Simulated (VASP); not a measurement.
Here is a VASP 6.6.1 calculation.

The input POSCAR:

```
O
1.0
   12.0000000000      0.0000000000      0.0000000000
    0.0000000000     12.3000000000      0.0000000000
    0.0000000000      0.0000000000     12.6000000000
O
2
Direct
    0.5000000000      0.5000000000      0.4521613620
    0.5000000000      0.5000000000      0.5478386380
```

The input INCAR.step1:

```
  PREC = Accurate
  ENCUT = 910
  ISMEAR = -1
  SIGMA = 0.01
  LREAL = F
  LASPH = T
  NELM = 200
  ISPIN = 2
  MAGMOM = 1 1
  NBANDS = 17
  GGA = PE
  ALGO = Normal
  EDIFF = 1E-5
  LWAVE = T
  LCHARG = F
  GGA_COMPAT = F
  NELMDL = -8
```

File INCAR.step2:

```
  PREC = Accurate
  ENCUT = 910
  EDIFF = 1E-6
  ISMEAR = -1
  SIGMA = 0.01
  LREAL = F
  LASPH = T
  NELM = 200
  ALGO = Normal
  ISIF = 2
  LWAVE = F
  LCHARG = T
  ISPIN = 2
  MAGMOM = 1 1
  LORBIT = 11
  METAGGA = R2SCAN
  LMIXTAU = T
  LELF = T
  LVHAR = T
  NBANDS = 17
  ISTART = 1
  GGA_COMPAT = F
```

KPOINTS

```
Automatic mesh
0
Gamma
  1 1 1
```

Potentials or basis: VASP PAW PBE potentials, release 64 (O_h).

The run is started by

```sh
$ cat potpaw_PBE.64/O_h/POTCAR > POTCAR
$ cp INCAR.step1 INCAR
$ mpirun -np 1 vasp_gam > vasp.out
$ cp INCAR.step2 INCAR
$ mpirun -np 1 vasp_gam > vasp.out
```

Task: Predict the gap between the frontier levels.

Result: 3.46 eV.

Task: Estimate the largest force.

Result: 0.068 eV/Å.

Task: Estimate the net moment.

Result: 2.00 μB per cell.

Task: Estimate the site moments.

Result: O +0.65 μB.

Forces on the atoms (eV/Å):
```
O    0.000  0.000 -0.068
O    0.000  0.000  0.068
```

Caveat: the PAW data sets were made with another functional, which shifts forces and pressure a little.

Cost: the r2SCAN single point behind this (2 atoms in its input) took 33 min of wall time on one MPI rank of Intel Xeon Platinum 8259CL (Skylake/Cascade Lake). The host was shared with other jobs.
